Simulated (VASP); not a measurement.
# Bi: single point with PBEsol

The system is Bi.

```xyz
2
Lattice="0.0000 3.5850 3.5850 3.5850 0.0000 3.5850 3.5850 3.5850 0.0000" Properties=species:S:1:pos:R:3 pbc="T T T"
Bi    0.0000    0.0000    0.0000
Bi    1.7925    1.7925    1.7925
```

This isn't the form of Bi at room conditions, which is rhombohedral.

| Item | Value |
| --- | --- |
| Program | VASP 6.6.1 |
| Task | single point |
| Functional | PBEsol |
| Potentials or basis | VASP PAW PBE potentials, release 64 (Bi_d) |
| Cutoff | 500 eV |
| k mesh | 6 × 6 × 6 |
| Occupations | fermi-dirac, width 0.05 eV |
| Spin | no spin polarisation |

| Property | Result |
| --- | --- |
| Pressure | -0.1 GPa |
| Band gap on the k mesh | zero (bands 15 and 16 overlap by 0.76 eV) |

Levels at points of the mesh, in eV from the Fermi level:
| k point | band 11 | band 12 | band 13 | band 14 | band 15 | band 16 | band 17 | band 18 | band 19 | band 20 |
| --- | --- | --- | --- | --- | --- | --- | --- | --- | --- | --- |
| (0.00, 0.00, 0.00) | -12.81 | -7.87 | -1.49 | -1.49 | -1.49 | 0.72 | 0.72 | 0.72 | 3.03 | 6.84 |
| (0.50, 0.00, 0.00) | -11.86 | -9.70 | -2.61 | -2.31 | -2.31 | 1.78 | 1.78 | 3.83 | 4.84 | 6.15 |
| (0.50, 0.50, 0.00) | -10.86 | -10.86 | -3.18 | -3.18 | -0.61 | -0.61 | 4.32 | 4.32 | 5.91 | 5.91 |

Wall time 38 s on 1 thread of Intel Xeon 8481C, on a shared host, peak memory 0.24 GiB.

Caveat: the PAW data sets were made with another functional, which shifts forces and pressure a little; spin-orbit coupling is left out, which moves the levels of the heavy elements.
